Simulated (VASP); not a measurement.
Write the native input for VASP 6.6.1 that does the following.

```yaml
Task: single point
Functional: PBE
Potentials_or_basis: VASP PAW PBE potentials, release 64 (Fr_sv, Cl)
Cutoff: 500 eV
k_mesh: 4 × 4 × 4
Occupations: gaussian, width 0.05 eV
Spin: no spin polarisation
Dipole_correction: no
Further_INCAR_settings: ALGO = Normal; EDIFF = 1e-06; NBANDS = 15
```

The structure of FrCl lies in POSCAR:

```
FrCl
1.0
    0.0000000000      3.7110225977      3.7110225977
    3.7110225977      0.0000000000      3.7110225977
    3.7110225977      3.7110225977      0.0000000000
Fr Cl
1 1
Direct
    0.5000000000      0.5000000000      0.5000000000
    0.0000000000      0.0000000000      0.0000000000
```

One way to write it, as run:

INCAR

```
SYSTEM = FrCl
ALGO = Normal
EDIFF = 1E-6
ENCUT = 500
GGA = PE
GGA_COMPAT = .False.
ISIF = 2
ISMEAR = 0
LASPH = .True.
LCHARG = .False.
LREAL = .False.
LWAVE = .False.
NBANDS = 15
NELM = 120
PREC = Accurate
SIGMA = 0.05
```

KPOINTS

```
k-points
0
Gamma
  4 4 4
  0 0 0
```

Potentials or basis: VASP PAW PBE potentials, release 64 (Fr_sv, Cl).

Launch:

```console
$ cat potpaw_PBE.64/Fr_sv/POTCAR potpaw_PBE.64/Cl/POTCAR > POTCAR
$ mpirun -np 1 vasp_std > vasp.out
```

It gave:

The pressure is -0.8 GPa. The band gap on the k mesh is 4.10 eV (least direct gap 4.15 eV).

Caveat: spin-orbit coupling is left out, which moves the levels of the heavy elements.

It took 45 s on 1 thread of Intel Xeon 8259CL, on a shared host, peak memory 0.24 GiB.
